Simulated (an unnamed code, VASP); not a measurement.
**One calculation of V2H, two programs**

Contents of INCAR:

```
SYSTEM = V2H
PREC = Accurate
ENCUT = 520
EDIFF = 1E-6
ISMEAR = 0
SIGMA = 0.1
LREAL = .False.
LASPH = .True.
NELM = 100
ALGO = Normal
ISIF = 2
LWAVE = .False.
LCHARG = .True.
GGA = PS
LELF = .True.
LVHAR = .True.
NBANDS = 36
```

File KPOINTS:

```
regular mesh
0
Gamma
  8 12 8
  0 0 0
```

File POSCAR:

```
V2H
1.0
    4.3790813846      0.0000000000      0.0000000000
    0.0000000000      2.9194102268      0.0000000000
   -0.5585093396      0.0000000000      4.3683837216
V H
4 2
Direct
    0.7708385887      0.0000000000      0.7319628425
    0.2291614113      0.0000000000      0.2680371575
    0.2708385887      0.5000000000      0.7319628425
    0.7291614113      0.5000000000      0.2680371575
    0.5000000000      0.0000000000      0.0000000000
    0.0000000000      0.5000000000      0.0000000000
```

Input for the unnamed code:

```yaml
crystal:
  lattice:
    - [4.3790813846, 0.0, 0.0]
    - [0.0, 2.9194102268, 0.0]
    - [-0.5585093396, 0.0, 4.3683837216]
  atoms:
    - { symbol: V, position: [0.7708385887, 0.0, 0.7319628425] }
    - { symbol: V, position: [0.2291614113, 0.0, 0.2680371575] }
    - { symbol: V, position: [0.2708385887, 0.5, 0.7319628425] }
    - { symbol: V, position: [0.7291614113, 0.5, 0.2680371575] }
    - { symbol: H, position: [0.5, 0.0, 0.0] }
    - { symbol: H, position: [0.0, 0.5, 0.0] }
basis:
  ecutwfc: 420
kpoints:
  mp_grid: { grid: [8, 12, 8] }
hamiltonian:
  xc: pbesol
scf:
  occupations: { method: gaussian, width: 0.1 }
output:
  forces: true
  stress: true
  eigenvalues: true
```

Alike in both runs: task single point; functional PBEsol; k mesh 8 × 12 × 8; occupations gaussian, width 0.1 eV; no spin polarisation.

|  | VASP | unnamed code |
| --- | --- | --- |
| version | VASP 6.6.1 | unnamed code |
| potentials or method | VASP PAW PBE potentials, release 64 (V_sv, H) | scalar-relativistic, plane waves, PAW |
| plane-wave cutoff (eV) | 520 | 420 |
| valence electrons in the cell | 54 | 54 |

VASP gave:

| Item | Value |
| --- | --- |
| gap on the k mesh at the Fermi level (eV) | none |
| pressure (GPa) | 0.1 |
| traceless stress, the component that is largest in VASP (GPa) | -0.24 |

Q: What did the unnamed code give for the same quantities?

A: gap on the k mesh at the Fermi level (eV): none; pressure (GPa): 0.0; traceless stress, the component that is largest in VASP (GPa): -0.17.

VASP's potentials were made for PBE, not for PBEsol. A gap of «none» marks a metal or a gap that the smearing closes.
